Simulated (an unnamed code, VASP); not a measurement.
**Two plane-wave programs on Mg2BeS3**

INCAR

```
  PREC = Accurate
  ENCUT = 600
  EDIFF = 1E-7
  ISMEAR = 0
  SIGMA = 0.1
  LREAL = F
  LASPH = T
  NELM = 120
  ALGO = Normal
  ISIF = 3
  LWAVE = F
  LCHARG = F
  GGA = PE
  IBRION = 2
  NSW = 90
  EDIFFG = -0.04
  GGA_COMPAT = F
  NELMIN = 4
```

KPOINTS

```
regular mesh
0
Gamma
  6 6 2
```

File POSCAR:

```
Mg2BeS3
1.0
    3.7710593200      0.0000000000      0.0000000000
   -1.8855296600      3.2658331700      0.0000000000
    0.0000000000      0.0000000000      9.3026892500
Mg Be S
2 1 3
Direct
    0.3333333300      0.6666666700      0.6686666600
    0.6666666700      0.3333333300      0.3313333400
    0.0000000000      0.0000000000      0.0000000000
    0.3333333300      0.6666666700      0.1657571800
    0.6666666700      0.3333333300      0.8342428200
    0.0000000000      0.0000000000      0.5000000000
```

Input for the unnamed code:

```yaml
crystal:
  lattice:
    - [3.77105932, 0.0, 0.0]
    - [-1.88552966, 3.26583317, 0.0]
    - [0.0, 0.0, 9.30268925]
  atoms:
    - { symbol: Mg, position: [0.33333333, 0.66666667, 0.66866666] }
    - { symbol: Mg, position: [0.66666667, 0.33333333, 0.33133334] }
    - { symbol: Be, position: [0.0, 0.0, 0.0] }
    - { symbol: S, position: [0.33333333, 0.66666667, 0.16575718] }
    - { symbol: S, position: [0.66666667, 0.33333333, 0.83424282] }
    - { symbol: S, position: [0.0, 0.0, 0.5] }
basis:
  ecutwfc: 420
kpoints:
  mp_grid: { grid: [6, 6, 2] }
hamiltonian:
  xc: pbe
scf:
  occupations: { method: gaussian, width: 0.1 }
  lower_state_search: "off"
output:
  forces: true
  stress: true
  eigenvalues: true
relax:
  adjacent_minimum: "off"
  f_tol: 0.04
  max_steps: 70
  cell: { stress_tol: 0.4 }
```

Change from the starting cell: species swapped into the InSn2Te3 type (P-3m1, No. 164).

Alike in both runs: task relaxation of cell and atoms; functional PBE; k mesh 6 × 6 × 2; occupations gaussian, width 0.1 eV; no spin polarisation.

|  | VASP | unnamed code |
| --- | --- | --- |
| version | VASP 6.6.1 | unnamed code |
| potentials or method | VASP PAW PBE potentials, release 64 (Mg, Be, S) | scalar-relativistic, plane waves, PAW |
| plane-wave cutoff (eV) | 600 | 420 |
| valence electrons in the cell | 24 | 40 |

The unnamed code gave:

| Quantity | Value |
| --- | --- |
| gap on the k mesh at the Fermi level, each at its own relaxed structure (eV) | 2.17 |
| relaxed volume (Å³/atom) | 16.01 |
| relaxed length of the cell vector where the two differ most in proportion (Å) | 8.815 |

Problem. What did VASP give for the same quantities?

Solution. gap on the k mesh at the Fermi level, each at its own relaxed structure (eV): 2.17; relaxed volume (Å³/atom): 15.93; relaxed length of the cell vector where the two differ most in proportion (Å): 8.785.

VASP's potentials hold 24 valence electrons a cell and the unnamed code's 40, so a difference there can come from the potentials and not from the codes.

Noted on VASP's run: the volume moved by over 15 %.

How long it took:

- unnamed code: 15 s of wall time on 1 thread of an Arm Neoverse V1, started by `dft run input.yaml --threads 1 --pin off --max-ram 2560MiB --backend cpu --events-out ev --progress --plain --runs-dir out`.

Each time is that of a single run on a shared host, so it is rough. The unnamed code's time covers its whole relaxation, of 6 steps. The unnamed code was a development build. These times show the scale of the cost.
